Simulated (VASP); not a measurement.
# SrCu3Ge (I-4m2) in VASP: single point with PBE

Aim: the single point of SrCu3Ge with PBE.

Everything below comes from runs of VASP 6.6.1. Logs are shortened: lines on timing, memory, paths and dates and some standing lists are left out, and cuts for length are marked.

## Step 1: The cell of the first run

It takes space group I-4m2 (No. 119, tetragonal). The conventional cell has a = 5.288 Å, b = 5.288 Å, c = 7.132 Å, α = 90.00°, β = 90.00°, γ = 90.00°. Sr (site symmetry -4m2) has 8 Cu at 2.72 to 3.19 Å and 6 Ge at 3.57 to 3.74 Å within 3.8 Å. Cu (site symmetry 2mm) has 2 Cu at 2.32 to 2.41 Å and 2 Sr at 2.72 Å and 2 Ge at 2.72 Å within 3.1 Å. Within 3.2 Å of Cu (site symmetry -4m2) lie 2 Cu at 2.41 Å and 4 Sr at 3.19 Å and 4 Ge at 3.19 Å. Within 3.8 Å of Ge (site symmetry -4m2) lie 8 Cu at 2.72 to 3.19 Å and 6 Sr at 3.57 to 3.74 Å.

The cell was generated, and may not be a known phase.

## Step 2: Single point, PBE

Contents of INCAR:

```
  PREC = Accurate
  ENCUT = 600
  EDIFF = 1E-6
  ISMEAR = 0
  SIGMA = 0.2
  LREAL = False
  LASPH = True
  NELM = 120
  ALGO = Normal
  ISIF = 2
  LWAVE = False
  LCHARG = False
  GGA = PE
  NBANDS = 36
  GGA_COMPAT = False
```

Contents of KPOINTS:

```
Automatic mesh
0
Gamma
  4 4 4
```

Contents of POSCAR:

```
SrCu3Ge
1.0
   -2.6437889067      2.6437889067      3.5661293784
    2.6437889067     -2.6437889067      3.5661293784
    2.6437889067      2.6437889067     -3.5661293784
Sr Cu Ge
1 3 1
Direct
    0.2500000000      0.7500000000      0.5000000000
    0.3372362649      0.3372362649      0.0000000000
    0.6627637351      0.6627637351      0.0000000000
    0.0000000000      0.0000000000      0.0000000000
    0.7500000000      0.2500000000      0.5000000000
```

Potentials or basis: VASP PAW PBE potentials, release 64 (Sr_sv, Cu, Ge_d).

The run is started by

```bash
$ cat potpaw_PBE.64/Sr_sv/POTCAR potpaw_PBE.64/Cu/POTCAR potpaw_PBE.64/Ge_d/POTCAR > POTCAR
$ mpirun -np 1 vasp_std > vasp.out
```

OUTCAR:

```text
PREC = Accurate
   ENCUT = 600
   EDIFF = 1E-6
   ISMEAR = 0
   LREAL = False
   LASPH = True
   NELM = 120
   ISIF = 2
   GGA = PE

 ion  position               nearest neighbor table
   1  0.250  0.750  0.500-   2 2.72   3 2.72   2 2.72   3 2.72   4 3.19   4 3.19   4 3.19   4 3.19
                             5 3.57   5 3.57   5 3.74   5 3.74   5 3.74   5 3.74   3 3.96   2 3.96
   2  0.337  0.337  0.000-   3 2.32   4 2.41   1 2.72   5 2.72   1 2.72   5 2.72   1 3.96   1 3.96

   3  0.663  0.663  0.000-   2 2.32   4 2.41   1 2.72   5 2.72   1 2.72   5 2.72   1 3.96   1 3.96

   4  0.000  0.000  0.000-   2 2.41   3 2.41   1 3.19   1 3.19   1 3.19   1 3.19
   5  0.750  0.250  0.500-   2 2.72   3 2.72   2 2.72   3 2.72   1 3.57   1 3.57   1 3.74   1 3.74
                             1 3.74   1 3.74

  LATTYP: Found a body centered tetragonal cell.
 ALAT       =     5.2875778134
 C/A-ratio  =     1.3488706944

  Lattice vectors:

 A1 = (  -2.6437889067,   2.6437889067,   3.5661293784)
 A2 = (   2.6437889067,  -2.6437889067,   3.5661293784)
 A3 = (   2.6437889067,   2.6437889067,  -3.5661293784)

Analysis of symmetry for initial positions (statically):
=====================================================================
 Subroutine PRICEL returns:
 Original cell was already a primitive cell.

 Routine SETGRP: Setting up the symmetry group for a
 body centered tetragonal supercell.

 Subroutine GETGRP returns: Found  8 space group operations
 (whereof  8 operations were pure point group operations)
 out of a pool of 16 trial point group operations.

The static configuration has the point symmetry D_2d.

Analysis of symmetry for dynamics (positions and initial velocities):
=====================================================================
 Subroutine PRICEL returns:
 Original cell was already a primitive cell.

 Routine SETGRP: Setting up the symmetry group for a
 body centered tetragonal supercell.

 Subroutine GETGRP returns: Found  8 space group operations
 (whereof  8 operations were pure point group operations)
 out of a pool of 16 trial point group operations.

The dynamic configuration has the point symmetry D_2d.

 Subroutine INISYM returns: Found  8 space group operations
 (whereof  8 operations are pure point group operations),
 and found     1 'primitive' translations

----------------------------------------------------------------------------------------

                                     Primitive cell

  volume of cell :      99.7036

  direct lattice vectors                    reciprocal lattice vectors
    -2.643788907  2.643788907  3.566129378     0.000000000  0.189122512  0.140208037
     2.643788907 -2.643788907  3.566129378     0.189122512  0.000000000  0.140208037
     2.643788907  2.643788907 -3.566129378     0.189122512  0.189122512  0.000000000

  length of vectors
     5.166867359  5.166867359  5.166867359     0.235426461  0.235426461  0.267459622

  position of ions in fractional coordinates (direct lattice)
     0.250000000  0.750000000  0.500000000
     0.337236265  0.337236265  0.000000000
     0.662763735  0.662763735  0.000000000
     0.000000000  0.000000000  0.000000000
     0.750000000  0.250000000  0.500000000

  ion indices of the primitive-cell ions
   primitive index   ion index
                 1           1
                 2           2
                 3           3
                 4           4
                 5           5

----------------------------------------------------------------------------------------

 KPOINTS: Automatic mesh

Automatic generation of k-mesh.
 Grid dimensions read from file:
 generate k-points for:    4    4    4

 Generating k-lattice:

  Cartesian coordinates                     Fractional coordinates (reciprocal lattice)
     0.000000000  0.047280628  0.035052009     0.250000000  0.000000000 -0.000000000
     0.047280628  0.000000000  0.035052009     0.000000000  0.250000000 -0.000000000
     0.047280628  0.047280628  0.000000000     0.000000000  0.000000000  0.250000000

  Length of vectors
     0.058856615  0.058856615  0.066864905

  Shift w.r.t. Gamma in fractional coordinates (k-lattice)
     0.000000000  0.000000000  0.000000000

 Subroutine IBZKPT returns following result:
 ===========================================

 Found     13 irreducible k-points:

 Following reciprocal coordinates:
            Coordinates               Weight
  0.000000  0.000000  0.000000      1.000000
  0.250000  0.000000 -0.000000      8.000000
  0.500000  0.000000 -0.000000      4.000000
  0.250000  0.250000 -0.000000      8.000000
  0.500000  0.250000  0.000000     16.000000
 -0.250000  0.250000  0.000000      4.000000
  0.500000  0.500000 -0.000000      2.000000
  0.250000  0.250000  0.250000      2.000000
 -0.250000  0.250000  0.250000      4.000000
  0.500000  0.500000  0.250000      4.000000
 -0.250000  0.500000  0.250000      8.000000
 -0.250000 -0.250000  0.250000      2.000000
  0.500000  0.500000  0.500000      1.000000
   k-points           NKPTS =     13   k-points in BZ     NKDIM =     13   number of bands    NBANDS=     36
   number of dos      NEDOS =    301   number of ions     NIONS =      5
   total plane-waves  NPLWV =  74088
   dimension x,y,z NGX =    42 NGY =   42 NGZ =   42
   dimension x,y,z NGXF=    84 NGYF=   84 NGZF=   84
   ions per type =               1   3   1
   NGX,Y,Z   is equivalent  to a cutoff of  13.51, 13.51, 13.51 a.u.
   NGXF,Y,Z  is equivalent  to a cutoff of  27.03, 27.03, 27.03 a.u.
 SYSTEM =  unknown system
   PREC   = accura    normal or accurate (medium, high low for compatibility)
   ISTART =      0    job   : 0-new  1-cont  2-samecut
   ICHARG =      2    charge: 1-file 2-atom 10-const
   ISPIN  =      1    spin polarized calculation?
   LNONCOLLINEAR =      F non collinear calculations
   LSORBIT =      F    spin-orbit coupling
   LASPH  =      T    aspherical Exc in radial PAW
   ENCUT  =  600.0 eV  44.10 Ry    6.64 a.u.  10.32 10.32 10.32*2*pi/ulx,y,z
   NELM   =    120;   NELMIN=  2; NELMDL= -5     # of ELM steps
   EDIFF  = 0.1E-05   stopping-criterion for ELM
   LREAL  =      F    real-space projection
   EDIFFG = 0.1E-04   stopping-criterion for IOM
   NSW    =      0    number of steps for IOM
   IBRION =     -1    ionic relax: 0-MD 1-quasi-New 2-CG
   NFREE  =      0    steps in history (QN), initial steepest desc. (CG)
   ISIF   =      2    stress and relaxation
   ISYM   =      2    0-nonsym 1-usesym 2-fastsym
   POTIM  = 0.5000    time-step for ionic-motion
   TEBEG  =    0.0;   TEEND  =   0.0 temperature during run
   PSTRESS=    0.0 pullay stress
   NELECT =      57.0000    total number of electrons
   NUPDOWN=      -1.0000    fix difference up-down
   EMIN   =  10.00;   EMAX   =-10.00  energy-range for DOS
   EFERMI =   0.00;   METHOD = LEGACY
   ISMEAR =     0;   SIGMA  =   0.20  broadening in eV -4-tet -1-fermi 0-gaus
   EFERMI_NEDOS =   21; number of points for ismear=-14 and -15
   IALGO  =     38    algorithm
   IMIX   =      4    mixing-type and parameters
     AMIX     =   0.40;   BMIX     =  1.00
     AMIX_MAG =   1.60;   BMIX_MAG =  1.00
  volume/ion in A,a.u.               =      19.94       134.57
  Fermi-wavevector in a.u.,A,eV,Ry     =   1.358719  2.567606 25.117942  1.846117
  Thomas-Fermi vector in A             =   2.485528
   LORBIT       =      0    0 simple, 1 ext, 2 COOP (PROOUT), +10 PAW based schemes
   GGA     = PE    functional components
   LHFCALC =     F    Hartree Fock is set to
   AEXX    =    0.0000 exact exchange contribution
   IVDW    =     0    specifies the selected vdW correction
   LEPSILON=     F    determine dielectric tensor
   LRPA    =     F    only Hartree local field effects (RPA)
 non-spin polarized calculation
 Gauss-broadening in eV      SIGMA  =   0.20
  energy-cutoff  :      600.00
  volume of cell :       99.70
 maximum number of plane-waves:      3345
 NGX is ok and might be reduce to    42

 number of electron      57.0000008 magnetization

 Free energy of the ion-electron system (eV)
  ---------------------------------------------------
  ext. energy  EPLUGINS =         0.00000000
  ---------------------------------------------------
  free energy    TOTEN  =       -16.14935317 eV

  energy without entropy =      -16.11308660  energy(sigma->0) =      -16.13121989

 E-fermi :   4.3314     XC(G=0): -10.3582

 val. band max:        4.3263182611   @ k =  -0.2500   0.2500   0.0000
 cond. band min:       4.3684854046   @ k =   0.5000   0.5000   0.5000
 fundamental gap:      0.0421671435
 Fermi energy:         4.3314488741

 k-point     1 :       0.0000    0.0000    0.0000
  band No.  band energies     occupation
      1     -30.7437      2.00000
      2     -19.9310      2.00000
      3     -19.9157      2.00000
      4     -19.9157      2.00000
      5     -19.8996      2.00000
      6     -19.8925      2.00000
[... 28 lines left out ...]
     35       7.9798      0.00000
     36       9.7220      0.00000

 k-point     2 :       0.2500    0.0000   -0.0000
  band No.  band energies     occupation
      1     -30.7427      2.00000
      2     -19.9311      2.00000
      3     -19.9157      2.00000
      4     -19.9156      2.00000
      5     -19.8993      2.00000
      6     -19.8925      2.00000
[... 28 lines left out ...]
     35       8.2335      0.00000
     36       8.7066      0.00000

 k-point     3 :       0.5000    0.0000   -0.0000
  band No.  band energies     occupation
      1     -30.7417      2.00000
      2     -19.9311      2.00000
      3     -19.9157      2.00000
      4     -19.9155      2.00000
      5     -19.8991      2.00000
      6     -19.8924      2.00000
[... 28 lines left out ...]
     35       9.6189      0.00000
     36      10.1550      0.00000
[... 313 lines left out ...]
 k-point    12 :      -0.2500   -0.2500    0.2500
  band No.  band energies     occupation
      1     -30.7429      2.00000
      2     -19.9312      2.00000
      3     -19.9155      2.00000
      4     -19.9155      2.00000
      5     -19.8996      2.00000
      6     -19.8924      2.00000
[... 28 lines left out ...]
     35       9.0990      0.00000
     36       9.1899      0.00000

 k-point    13 :       0.5000    0.5000    0.5000
  band No.  band energies     occupation
      1     -30.7421      2.00000
      2     -19.9310      2.00000
      3     -19.9154      2.00000
      4     -19.9154      2.00000
      5     -19.8997      2.00000
      6     -19.8923      2.00000
[... 28 lines left out ...]
     35       8.9040      0.00000
     36      10.1969      0.00000

------------------------ aborting loop because EDIFF is reached ----------------------------------------

  FORCE on cell =-STRESS in cart. coord.  units (eV):
  Direction    XX          YY          ZZ          XY          YZ          ZX
  --------------------------------------------------------------------------------------
  -------------------------------------------------------------------------------------
  Total        0.1819545      0.1819545      0.3109392      0.0000000     -0.0000000      0.0000000
  in kB        2.9239011      2.9239011      4.9966089      0.0000000     -0.0000000      0.0000000
  external PRESSURE =       3.6148037 kB  Pullay stress =       0.0000000 kB

 VOLUME and BASIS-vectors are now :
 -----------------------------------------------------------------------------
  energy-cutoff  :      600.00
  volume of cell :       99.70
      direct lattice vectors                 reciprocal lattice vectors
    -2.643788907  2.643788907  3.566129378     0.000000000  0.189122512  0.140208037
     2.643788907 -2.643788907  3.566129378     0.189122512  0.000000000  0.140208037
     2.643788907  2.643788907 -3.566129378     0.189122512  0.189122512  0.000000000

 POSITION                                       TOTAL-FORCE (eV/Angst)
 -----------------------------------------------------------------------------------
      2.64379      0.00000      1.78306        -0.000000     -0.000000      0.000000
      0.00000      0.00000      2.40526         0.000000      0.000000      0.014943
      0.00000      0.00000      4.72700         0.000000      0.000000     -0.014943
      0.00000      0.00000      0.00000        -0.000000     -0.000000      0.000000
      0.00000      2.64379      1.78306        -0.000000     -0.000000      0.000000
 -----------------------------------------------------------------------------------
    total drift:                                0.000000     -0.000000     -0.000000

  FREE ENERGIE OF THE ION-ELECTRON SYSTEM (eV)
  ---------------------------------------------------
  free  energy   TOTEN  =       -16.1493531737 eV

  energy  without entropy=      -16.1130866046  energy(sigma->0) =      -16.13121989
```

Wall time 1.8 min (1 thread of Intel Xeon 8481C, shared host); peak memory 0.28 GiB.

What came out:

```yaml
Free_energy: -16.1494 eV
Pressure: 0.4 GPa
Largest_force: 0.015 eV/Å
Band_gap_on_the_k_mesh: zero (an odd number of electrons rules out a gap without spin polarisation)
```

Forces in eV/Å, atoms in the order of the input:
```
Sr   0.000  0.000  0.000
Cu   0.000  0.000  0.015
Cu   0.000  0.000 -0.015
Cu   0.000  0.000  0.000
Ge   0.000  0.000  0.000
```

Stress tensor (GPa, compression positive):
```
0.29 0.00 0.00
0.00 0.29 0.00
0.00 0.00 0.50
```

Levels at points of the mesh, in eV from the Fermi level:
```
           k point  band 27  band 28  band 29  band 30  band 31  band 32
(0.00, 0.00, 0.00)    -0.80    -0.06    -0.06     0.72     0.98     1.46
(0.50, 0.00, 0.00)    -1.07    -0.62    -0.42     1.71     2.52     3.05
(0.50, 0.50, 0.00)    -1.65    -1.40    -0.39     0.44     2.58     3.57
(0.50, 0.50, 0.50)    -1.71    -1.62    -1.62     0.04     4.02     4.02
```

Caveat: the k points lie up to 0.37 Å⁻¹ apart, too coarse for converged energies and pressures of a metal.

The gap in the log of VASP goes by the Fermi energy; the results here count the filled bands.